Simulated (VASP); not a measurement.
# BN (P6_3/mmc) in VASP: settings compared

Aim: see how the results for BN move with the level of theory and the settings. Levels: PBE, HSE06. Tasks: single point.

All numbers are computed with VASP 6.6.1; they aren't measurements. Logs are shortened: lines on timing, memory, paths and dates and some standing lists are left out, and cuts for length are marked.

### Step 1. The cell of the first run

Symmetry: P6_3/mmc, No. 194, hexagonal system. The conventional cell has a = 2.491 Å, b = 2.491 Å, c = 4.001 Å, α = 90.00°, β = 90.00°, γ = 120.00°. B (site symmetry -3m) has 6 N at 1.75 Å and 2 B at 2.00 Å within 2.3 Å. N (site symmetry -6m2) has 6 B at 1.75 Å within 2.3 Å.

### Step 2. Single point, PBE

Contents of INCAR:

```
ALGO = Normal ; EDIFF = 1E-6
ENCUT = 600 ; GGA = PE
GGA_COMPAT = F ; ISIF = 2
ISMEAR = 0 ; LASPH = T
LCHARG = F ; LREAL = F
LWAVE = F ; NBANDS = 16
NELM = 120 ; PREC = Accurate
SIGMA = 0.01
```

Contents of KPOINTS:

```
k-points
0
Gamma
  18 18 10
```

Contents of POSCAR:

```
BN
1.0
    2.4913353502      0.0000000000      0.0000000000
   -1.2456676751      2.1575597026      0.0000000000
    0.0000000000      0.0000000000      4.0010591828
B N
2 2
Direct
    0.0000000000      0.0000000000      0.0000000000
    0.0000000000      0.0000000000      0.5000000000
    0.3333333333      0.6666666667      0.2500000000
    0.6666666667      0.3333333333      0.7500000000
```

Potentials or basis: VASP PAW PBE potentials, release 64 (B, N).

Started as:

```bash
$ cat potpaw_PBE.64/B/POTCAR potpaw_PBE.64/N/POTCAR > POTCAR
$ mpirun -np 1 vasp_std > vasp.out
```

OUTCAR:

```text
EDIFF = 1E-6
   ENCUT = 600
   GGA = PE
   ISIF = 2
   ISMEAR = 0
   LASPH = T
   LREAL = F
   NELM = 120
   PREC = Accurate

 ion  position               nearest neighbor table
   1  0.000  0.000  0.000-   3 1.75   4 1.75   3 1.75   4 1.75   4 1.75   3 1.75   2 2.00   2 2.00

   2  0.000  0.000  0.500-   3 1.75   4 1.75   3 1.75   4 1.75   4 1.75   3 1.75   1 2.00   1 2.00

   3  0.333  0.667  0.250-   1 1.75   2 1.75   1 1.75   2 1.75   1 1.75   2 1.75
   4  0.667  0.333  0.750-   1 1.75   2 1.75   1 1.75   2 1.75   1 1.75   2 1.75

  LATTYP: Found a hexagonal cell.
 ALAT       =     2.4913353502
 C/A-ratio  =     1.6059898088

  Lattice vectors:

 A1 = (   2.4913353502,   0.0000000000,   0.0000000000)
 A2 = (  -1.2456676751,   2.1575597026,   0.0000000000)
 A3 = (   0.0000000000,   0.0000000000,   4.0010591828)

Analysis of symmetry for initial positions (statically):
=====================================================================
 Subroutine PRICEL returns:
 Original cell was already a primitive cell.

 Routine SETGRP: Setting up the symmetry group for a
 hexagonal supercell.

 Subroutine GETGRP returns: Found 24 space group operations
 (whereof 12 operations were pure point group operations)
 out of a pool of 24 trial point group operations.

The static configuration has the point symmetry D_3d.
 The point group associated with its full space group is D_6h.

Analysis of symmetry for dynamics (positions and initial velocities):
=====================================================================
 Subroutine PRICEL returns:
 Original cell was already a primitive cell.

 Routine SETGRP: Setting up the symmetry group for a
 hexagonal supercell.

 Subroutine GETGRP returns: Found 24 space group operations
 (whereof 12 operations were pure point group operations)
 out of a pool of 24 trial point group operations.

The dynamic configuration has the point symmetry D_3d.
 The point group associated with its full space group is D_6h.

 Subroutine INISYM returns: Found 24 space group operations
 (whereof 12 operations are pure point group operations),
 and found     1 'primitive' translations

----------------------------------------------------------------------------------------

                                     Primitive cell

  volume of cell :      21.5065

  direct lattice vectors                    reciprocal lattice vectors
     2.491335350  0.000000000  0.000000000     0.401391166  0.231743297  0.000000000
    -1.245667675  2.157559703  0.000000000     0.000000000  0.463486595  0.000000000
     0.000000000  0.000000000  4.001059183     0.000000000  0.000000000  0.249933819

  length of vectors
     2.491335350  2.491335350  4.001059183     0.463486595  0.463486595  0.249933819

  position of ions in fractional coordinates (direct lattice)
     0.000000000  0.000000000  0.000000000
     0.000000000  0.000000000  0.500000000
     0.333333333  0.666666667  0.250000000
     0.666666667  0.333333333  0.750000000

  ion indices of the primitive-cell ions
   primitive index   ion index
                 1           1
                 2           2
                 3           3
                 4           4

----------------------------------------------------------------------------------------

 KPOINTS: k-points

Automatic generation of k-mesh.
 Grid dimensions read from file:
 generate k-points for:   18   18   10

 Generating k-lattice:

  Cartesian coordinates                     Fractional coordinates (reciprocal lattice)
     0.022299509  0.012874628  0.000000000     0.055555556  0.000000000  0.000000000
     0.000000000  0.025749255  0.000000000     0.000000000  0.055555556  0.000000000
     0.000000000  0.000000000  0.024993382     0.000000000  0.000000000  0.100000000

  Length of vectors
     0.025749255  0.025749255  0.024993382

  Shift w.r.t. Gamma in fractional coordinates (k-lattice)
     0.000000000  0.000000000  0.000000000

 Subroutine IBZKPT returns following result:
 ===========================================

 Found    222 irreducible k-points:

 Following reciprocal coordinates:
            Coordinates               Weight
  0.000000  0.000000  0.000000      1.000000
  0.055556 -0.000000  0.000000      6.000000
  0.111111 -0.000000  0.000000      6.000000
  0.166667 -0.000000  0.000000      6.000000
  0.222222 -0.000000  0.000000      6.000000
  0.277778 -0.000000  0.000000      6.000000
[... 16 lines left out ...]
  0.333333  0.111111  0.000000     12.000000
  0.388889  0.111111  0.000000     12.000000
 [... further k-points ...]
   k-points           NKPTS =    222   k-points in BZ     NKDIM =    222   number of bands    NBANDS=     16
   number of dos      NEDOS =    301   number of ions     NIONS =      4
   total plane-waves  NPLWV =  12800
   dimension x,y,z NGX =    20 NGY =   20 NGZ =   32
   dimension x,y,z NGXF=    40 NGYF=   40 NGZF=   64
   ions per type =               2   2
   NGX,Y,Z   is equivalent  to a cutoff of  13.35, 13.35, 13.30 a.u.
   NGXF,Y,Z  is equivalent  to a cutoff of  26.69, 26.69, 26.59 a.u.
 SYSTEM =  unknown system
   PREC   = accura    normal or accurate (medium, high low for compatibility)
   ISTART =      0    job   : 0-new  1-cont  2-samecut
   ICHARG =      2    charge: 1-file 2-atom 10-const
   ISPIN  =      1    spin polarized calculation?
   LNONCOLLINEAR =      F non collinear calculations
   LSORBIT =      F    spin-orbit coupling
   LASPH  =      T    aspherical Exc in radial PAW
   ENCUT  =  600.0 eV  44.10 Ry    6.64 a.u.   4.98  4.98  7.99*2*pi/ulx,y,z
   NELM   =    120;   NELMIN=  2; NELMDL= -5     # of ELM steps
   EDIFF  = 0.1E-05   stopping-criterion for ELM
   LREAL  =      F    real-space projection
   EDIFFG = 0.1E-04   stopping-criterion for IOM
   NSW    =      0    number of steps for IOM
   IBRION =     -1    ionic relax: 0-MD 1-quasi-New 2-CG
   NFREE  =      0    steps in history (QN), initial steepest desc. (CG)
   ISIF   =      2    stress and relaxation
   ISYM   =      2    0-nonsym 1-usesym 2-fastsym
   POTIM  = 0.5000    time-step for ionic-motion
   TEBEG  =    0.0;   TEEND  =   0.0 temperature during run
   PSTRESS=    0.0 pullay stress
   NELECT =      16.0000    total number of electrons
   NUPDOWN=      -1.0000    fix difference up-down
   EMIN   =  10.00;   EMAX   =-10.00  energy-range for DOS
   EFERMI =   0.00;   METHOD = LEGACY
   ISMEAR =     0;   SIGMA  =   0.01  broadening in eV -4-tet -1-fermi 0-gaus
   EFERMI_NEDOS =   21; number of points for ismear=-14 and -15
   IALGO  =     38    algorithm
   IMIX   =      4    mixing-type and parameters
     AMIX     =   0.40;   BMIX     =  1.00
     AMIX_MAG =   1.60;   BMIX_MAG =  1.00
  volume/ion in A,a.u.               =       5.38        36.28
  Fermi-wavevector in a.u.,A,eV,Ry     =   1.483400  2.803219 29.939272  2.200474
  Thomas-Fermi vector in A             =   2.597066
   LORBIT       =      0    0 simple, 1 ext, 2 COOP (PROOUT), +10 PAW based schemes
   GGA     = PE    functional components
   LHFCALC =     F    Hartree Fock is set to
   AEXX    =    0.0000 exact exchange contribution
   IVDW    =     0    specifies the selected vdW correction
   LEPSILON=     F    determine dielectric tensor
   LRPA    =     F    only Hartree local field effects (RPA)
 non-spin polarized calculation
 Gauss-broadening in eV      SIGMA  =   0.01
  energy-cutoff  :      600.00
  volume of cell :       21.51
 maximum number of plane-waves:       744
 NGX is ok and might be reduce to    20
   NGX =  9   NGY =  9   NGZ = 15

 number of electron      16.0000000 magnetization

 Free energy of the ion-electron system (eV)
  ---------------------------------------------------
  ext. energy  EPLUGINS =         0.00000000
  ---------------------------------------------------
  free energy    TOTEN  =       -27.84917611 eV

  energy without entropy =      -27.84917611  energy(sigma->0) =      -27.84917611

 E-fermi :  10.2520     XC(G=0): -13.6622

 val. band max:       10.1361509500   @ k =   0.1667  -0.0000   0.0000
 cond. band min:      11.7177084354   @ k =   0.3333   0.3333   0.0000
 fundamental gap:      1.5815574855
 Fermi energy:        10.2520496793

 k-point     1 :       0.0000    0.0000    0.0000
  band No.  band energies     occupation
      1     -12.1720      2.00000
      2      -7.0439      2.00000
      3      -2.0642      2.00000
      4       8.6803      2.00000
      5       8.6803      2.00000
      6       9.4604      2.00000
[... 8 lines left out ...]
     15      24.8933      0.00000
     16      25.2600      0.00000

 k-point     2 :       0.0556   -0.0000    0.0000
  band No.  band energies     occupation
      1     -12.0959      2.00000
      2      -6.9731      2.00000
      3      -1.9970      2.00000
      4       8.0128      2.00000
      5       8.2730      2.00000
      6       9.3687      2.00000
[... 8 lines left out ...]
     15      24.6665      0.00000
     16      25.2712      0.00000

 k-point     3 :       0.1111   -0.0000    0.0000
  band No.  band energies     occupation
      1     -11.8683      2.00000
      2      -6.7631      2.00000
      3      -1.7963      2.00000
      4       6.6191      2.00000
      5       7.5728      2.00000
      6       8.7939      2.00000
[... 8 lines left out ...]
     15      24.1548      0.00000
     16      25.2989      0.00000

 k-point     4 :       0.1667   -0.0000    0.0000
  band No.  band energies     occupation
      1     -11.4907      2.00000
      2      -6.4214      2.00000
      3      -1.4646      2.00000
      4       4.9626      2.00000
      5       6.8432      2.00000
      6       7.8045      2.00000
[... 8 lines left out ...]
     15      23.5657      0.00000
     16      25.0200      0.00000
[... 324 lines left out ...]
 k-point    22 :       0.2778    0.1111    0.0000
  band No.  band energies     occupation
      1      -9.2950      2.00000
      2      -4.7819      2.00000
      3       0.3705      2.00000
      4       0.4271      2.00000
      5       2.7329      2.00000
      6       5.4242      2.00000
[... 8 lines left out ...]
     15      22.8477      0.00000
     16      24.9797      0.00000

 k-point    23 :       0.3333    0.1111    0.0000
  band No.  band energies     occupation
      1      -8.4077      2.00000
      2      -4.5870      2.00000
      3      -0.4847      2.00000
      4       1.1433      2.00000
      5       1.9250      2.00000
      6       4.5285      2.00000
[... 8 lines left out ...]
     15      23.6874      0.00000
     16      25.1026      0.00000

 k-point    24 :       0.3889    0.1111    0.0000
  band No.  band energies     occupation
      1      -7.5025      2.00000
      2      -4.9365      2.00000
      3      -0.5142      2.00000
      4       1.0214      2.00000
      5       1.7899      2.00000
      6       3.9955      2.00000
[... 8 lines left out ...]
     15      24.1957      0.00000
     16      25.1890      0.00000

 [... further k-points ...]
[... 5 lines left out ...]
  --------------------------------------------------------------------------------------
  -------------------------------------------------------------------------------------
  Total        0.4807596      0.4807596      0.7644859     -0.0000000      0.0000000      0.0000000
  in kB       35.8152973     35.8152973     56.9521450     -0.0000000      0.0000000      0.0000000
  external PRESSURE =      42.8609132 kB  Pullay stress =       0.0000000 kB

 VOLUME and BASIS-vectors are now :
 -----------------------------------------------------------------------------
  energy-cutoff  :      600.00
  volume of cell :       21.51
      direct lattice vectors                 reciprocal lattice vectors
     2.491335350  0.000000000  0.000000000     0.401391166  0.231743297  0.000000000
    -1.245667675  2.157559703  0.000000000     0.000000000  0.463486595  0.000000000
     0.000000000  0.000000000  4.001059183     0.000000000  0.000000000  0.249933819

 POSITION                                       TOTAL-FORCE (eV/Angst)
 -----------------------------------------------------------------------------------
      0.00000      0.00000      0.00000        -0.000000      0.000000      0.000000
      0.00000      0.00000      2.00053        -0.000000      0.000000      0.000000
     -0.00000      1.43837      1.00026         0.000000     -0.000000     -0.000000
      1.24567      0.71919      3.00079        -0.000000      0.000000      0.000000
 -----------------------------------------------------------------------------------
    total drift:                                0.000000     -0.000000      0.000000

  FREE ENERGIE OF THE ION-ELECTRON SYSTEM (eV)
  ---------------------------------------------------
  free  energy   TOTEN  =       -27.8491761092 eV

  energy  without entropy=      -27.8491761092  energy(sigma->0) =      -27.84917611
```

Run time: 31 s. Hardware: 1 thread of Intel Xeon 6975P-C (Granite Rapids), shared host; peak memory 0.19 GiB.

What came out:

```
Free energy            : -27.8492 eV
Pressure               : 4.3 GPa
Band gap on the k mesh : 1.58 eV, indirect (least direct gap 5.21 eV)
```

### Step 3. Single point, HSE06

POSCAR is that of step 2.

Contents of INCAR.step1:

```
ALGO = Normal ; EDIFF = 1E-5
ENCUT = 520 ; GGA = PE
GGA_COMPAT = F ; ISIF = 2
ISMEAR = 0 ; LASPH = T
LCHARG = F ; LREAL = F
LWAVE = T ; NBANDS = 16
NELM = 120 ; PREC = Accurate
SIGMA = 0.01
```

Contents of INCAR.step2:

```
ALGO = Normal ; EDIFF = 1E-6
ENCUT = 520 ; GGA = PE
GGA_COMPAT = F ; HFSCREEN = 0.2079
ISIF = 2 ; ISMEAR = 0
ISTART = 1 ; LASPH = T
LCHARG = F ; LHFCALC = T
LREAL = F ; LWAVE = F
NBANDS = 16 ; NELM = 120
PREC = Accurate ; PRECFOCK = Normal
SIGMA = 0.01
```

Contents of KPOINTS:

```
k-points
0
Gamma
  6 6 4
```

Potentials or basis: VASP PAW PBE potentials, release 64 (B, N).

Started as:

```bash
$ cat potpaw_PBE.64/B/POTCAR potpaw_PBE.64/N/POTCAR > POTCAR
$ cp INCAR.step1 INCAR
$ mpirun -np 1 vasp_std > vasp.out
$ cp INCAR.step2 INCAR
$ mpirun -np 1 vasp_std > vasp.out
```

Run time: 5.7 min. Hardware: 1 thread of Intel Xeon 6975P-C (Granite Rapids), shared host; peak memory 0.24 GiB.

The run converged. Its results:

```yaml
Free_energy: -33.1301 eV
Pressure: -7.7 GPa
Band_gap_on_the_k_mesh: 2.60 eV, indirect (least direct gap 6.86 eV)
```

Stress tensor (GPa, compression positive):
```
-8.92  0.00  0.00
 0.00 -8.92  0.00
 0.00  0.00 -5.31
```

Levels at points of the mesh, in eV from the valence-band top:
| k point | band 5 | band 6 | band 7 | band 8 | band 9 | band 10 | band 11 | band 12 |
| --- | --- | --- | --- | --- | --- | --- | --- | --- |
| (0.00, 0.00, 0.00) | -1.63 | -0.73 | -0.73 | -0.26 | 7.23 | 9.77 | 10.05 | 10.05 |
| (0.50, 0.00, 0.00) | -9.04 | -6.25 | -4.67 | -0.63 | 6.76 | 6.89 | 7.26 | 7.82 |
| (0.00, 0.00, 0.50) | -1.07 | -1.07 | -1.07 | -1.07 | 8.59 | 8.59 | 9.36 | 9.36 |
| (0.50, 0.00, 0.50) | -4.25 | -4.25 | -3.57 | -3.57 | 6.07 | 6.07 | 9.02 | 9.02 |

Caveat: the k points lie up to 0.49 Å⁻¹ apart; the PAW data sets were made with another functional, which shifts forces and pressure a little.
